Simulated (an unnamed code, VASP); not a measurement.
# Two plane-wave programs on Co

Contents of INCAR:

```
SYSTEM = Co
ALGO     = Fast           ! electronic algorithm
EDIFF    = 1E-7           ! SCF threshold, eV
ENCUT    = 520            ! plane-wave cutoff, eV
GGA      = PE             ! functional
ISIF     = 2              ! what is computed and relaxed
ISMEAR   = -1             ! smearing method
ISPIN    = 2              ! spin polarisation
IVDW     = 12             ! dispersion correction
LASPH    = .True.         ! aspherical terms in the spheres
LCHARG   = .False.        ! write CHGCAR
LMAXMIX  = 4              ! l up to which the mixer works
LORBIT   = 11             ! projections on sites
LREAL    = .False.        ! projectors in reciprocal space
LWAVE    = .False.        ! write WAVECAR
MAGMOM   = 2 2 2 2        ! initial moments
NBANDS   = 30             ! bands
NELM     = 150            ! most SCF steps
PREC     = Accurate       ! precision mode
SIGMA    = 0.05           ! smearing width, eV
```

File KPOINTS:

```
k-points
0
Gamma
  12 12 4
  0 0 0
```

Contents of POSCAR:

```
Co
1.0
    2.4201280013      0.0000000000      0.0000000000
   -1.2100640007      2.0958923296      0.0000000000
    0.0000000000      0.0000000000      7.9231214745
Co
4
Direct
    0.6666666667      0.3333333333      0.7500000000
    0.0000000000      0.0000000000      0.5000000000
    0.3333333333      0.6666666667      0.2500000000
    0.0000000000      0.0000000000      0.0000000000
```

The input input.yaml:

```yaml
crystal:
  lattice:
    - [2.4201280013, 0.0, 0.0]
    - [-1.2100640007, 2.0958923296, 0.0]
    - [0.0, 0.0, 7.9231214745]
  atoms:
    - { symbol: Co, position: [0.6666666667, 0.3333333333, 0.75], spin: 2.0 }
    - { symbol: Co, position: [0.0, 0.0, 0.5], spin: 2.0 }
    - { symbol: Co, position: [0.3333333333, 0.6666666667, 0.25], spin: 2.0 }
    - { symbol: Co, position: [0.0, 0.0, 0.0], spin: 2.0 }
hamiltonian:
  xc: pbe
  pseudopotentials: { kind: paw }
  dispersion: d3bj
magnetization:
  spin_polarized: true
kpoints:
  mp_grid: { grid: [12, 12, 4] }
scf:
  occupations: { method: fermi_dirac, width: 0.05 }
output:
  forces: true
  stress: true
  eigenvalues: true
```

Alike in both runs: task single point; functional PBE; dispersion D3(BJ); k mesh 12 × 12 × 4; occupations fermi-dirac, width 0.05 eV; collinear spin.

|  | VASP | unnamed code |
| --- | --- | --- |
| version | VASP 6.6.1 | unnamed code |
| potentials or method | VASP PAW PBE potentials, release 64 (Co) | unnamed-code PAW |
| plane-wave cutoff (eV) | 520 | 420 |
| valence electrons in the cell | 36 | 68 |

|  | VASP | unnamed code | unnamed code less VASP |
| --- | --- | --- | --- |
| gap on the k mesh at the Fermi level (eV) | none | none | - |
| pressure (GPa) | 11.9 | 13.2 | +1.30 |
| traceless stress, the component that is largest in VASP (GPa) | -2.55 | -2.66 | -0.113 |
| net moment per atom (μB) | 1.56 | 1.57 | +0.010 |
| size of the moment on the site where the two differ most (μB) | 1.57 | 1.64 | +0.070 |

Site moments also hang on the region over which each program counts them. A gap of «none» marks a metal or a gap that the smearing closes. VASP's potentials hold 36 valence electrons a cell and the unnamed code's 68, so a difference there can come from the potentials and not from the codes.

Time and hardware:

- unnamed code: 12 s of wall time on 2 threads of an Arm Neoverse V1, started by `dft run input.yaml --threads 2 --pin off --max-ram 5120MiB --backend cpu --events-out ev --progress --plain --runs-dir out`.

Each run was timed once on a shared host, so it is rough. A time includes anything else that the run computed. The unnamed code was a development build. These times show the scale of the cost.
